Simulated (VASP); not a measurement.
The system is TePt.

```
Te Pt
1.0
     4.11100    0.00000    0.00000
    -2.05550    3.56023    0.00000
     0.00000    0.00000    5.44600
Te Pt
2 2
Cartesian
  0.0000 2.3735 1.3615
  2.0555 1.1867 4.0845
  0.0000 0.0000 0.0000
  0.0000 0.0000 2.7230
```

| Property | Result |
| --- | --- |
| Program | VASP 6.6.1 |
| Task | relaxation of cell and atoms |
| Functional | LDA |
| Potentials or basis | VASP PAW LDA potentials, release 64 (Te, Pt) |
| Cutoff | 500 eV |
| k mesh | 6 × 6 × 4 |
| Occupations | methfessel-paxton, width 0.05 eV |
| Spin | no spin polarisation |

At the start: pressure 8.9 GPa; volume 19.93 Å³/atom.

Task: How do energy, volume and symmetry change on relaxing?

Result: Over 6 steps the energy falls by 29.4 meV/atom and the volume is 21.00 Å³/atom (+5.4 %); space group P6_3/mmc (No. 194, to 0.1 Å) before and after.

Step by step:
```tsv
step	energy change (eV)	largest force (eV/Å)	pressure (GPa)	volume (Å³)
1	0.0000	0.0000	8.94	79.71
2	0.2500	0.0000	-11.55	93.24
3	-0.1152	0.0000	-0.37	84.24
4	-0.1154	0.0000	-0.08	84.07
5	-0.1154	0.0000	0.07	83.98
6	-0.1177	0.0000	0.11	83.99
```

Final structure:
```yaml
crystal:
  lattice:
    - [4.19751, 0.00000, 0.00000]
    - [-2.09875, 3.63515, 0.00000]
    - [0.00000, 0.00000, 5.50436]
  atoms:
    - { symbol: Te, position: [0.33333, 0.66667, 0.25000] }
    - { symbol: Te, position: [0.66667, 0.33333, 0.75000] }
    - { symbol: Pt, position: [0.00000, 0.00000, 0.00000] }
    - { symbol: Pt, position: [0.00000, 0.00000, 0.50000] }
```

Timing: the LDA cell relaxation behind this (4 atoms in its input) took 2.7 min of wall time on one MPI rank of Intel Xeon 8481C. The command was `mpirun -np 1 vasp_std > vasp.out`. The host was shared, so the time is rough.
